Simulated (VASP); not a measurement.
Write the native input for VASP 6.6.1 that does the following.

```yaml
Task: single point
Functional: PBE
Potentials_or_basis: VASP PAW PBE potentials, release 64 (Si, C)
Cutoff: 520 eV
k_mesh: 2 × 2 × 2, shifted
Occupations: gaussian, width 0.02 eV
Spin: no spin polarisation
Dipole_correction: no
Further_INCAR_settings: LREAL = Auto; ALGO = Normal; EDIFF = 1e-07; NBANDS = 88
```

The structure of Si32C (a cell with a defect) lies in POSCAR:

```
Si32C
1.0
   -5.4700936587      5.4700936587     -5.4700936587
    5.4700936587      5.4700936587      5.4700936587
    5.4700936587     -5.4700936587     -5.4700936587
Si C
32 1
Direct
    0.2612456798      0.2553409550      0.7556392103
   -0.0000113470      0.4916422016      0.7359188200
    0.4914685188      0.2363442682      0.4864404359
    0.7464426794      0.7394134369      0.7479945478
    0.2538515322      0.5017596894      0.4934990351
    0.4920689943     -0.0125839094      0.7366947527
    0.0000213530      0.7564282427      0.5267314566
    0.7462907041      0.2479384997      0.2397072646
    0.5079251274      0.4952473611      0.2446230064
    0.7387082760     -0.0059866905      0.4943082274
   -0.0000208137      0.2351351964     -0.0080992181
    0.2252783753      0.7094041625      0.2091255752
    0.0000377978      0.0275938680      0.2580454271
    0.7747429158      0.4841872667     -0.0161031591
    0.5085337884      0.7448763860     -0.0051236198
    0.2536917296     -0.0069533463      0.0016606887
    0.2577685663      0.2603268587      0.5062420057
    0.0000680757      0.4951711113      0.4877605359
    0.4999602906      0.2453384902      0.2449229383
    0.7427250389      0.7482447497      0.5025595546
    0.2544891824      0.4842916111      0.2388303569
    0.4716013743     -0.0241647562      0.4758133454
    0.0000357167      0.8062162781      0.3059939631
    0.7455067116      0.2298574719     -0.0156259060
    0.5283954962      0.5042558167      0.0042347477
    0.7422461974      0.0025147756      0.2484158027
   -0.0000377018      0.2441753896      0.7445715001
    0.2552257775      0.7385920079     -0.0156149394
    0.0000668177     -0.0129877919     -0.0037624600
    0.7447814176      0.4834085499      0.7291947273
    0.5002162767      0.7455419119      0.7449754215
    0.2572731312      0.0055698526      0.7598771265
    0.0000205816      0.6488275782      0.1427817378
```

This cell differs from its parent crystal: with an interstitial atom, then relaxed in part.

One way to write it, as run:

INCAR

```
  ALGO = Normal
  EDIFF = 1E-7
  ENCUT = 520
  GGA = PE
  ISIF = 2
  ISMEAR = 0
  LASPH = T
  LCHARG = F
  LREAL = Auto
  LWAVE = F
  NBANDS = 88
  NELM = 80
  PREC = Accurate
  SIGMA = 0.02
```

KPOINTS

```
Automatic mesh
0
Gamma
  2 2 2
  0.5 0.5 0.5
```

Potentials or basis: VASP PAW PBE potentials, release 64 (Si, C).

The run is started by

```console
$ cat potpaw_PBE.64/Si/POTCAR potpaw_PBE.64/C/POTCAR > POTCAR
$ mpirun -np 1 vasp_std > vasp.out
```

It gave:

* Pressure: 1.0 GPa
* Largest force: 0.013 eV/Å
* Band gap on the k mesh: 0.14 eV

Caveat: the cell differs from its parent crystal (with an interstitial atom, then relaxed in part).

It took 6.6 min on 1 thread of Intel(R) Xeon(R) Platinum 8559C (Emerald Rapids), on a shared host, peak memory 0.74 GiB.
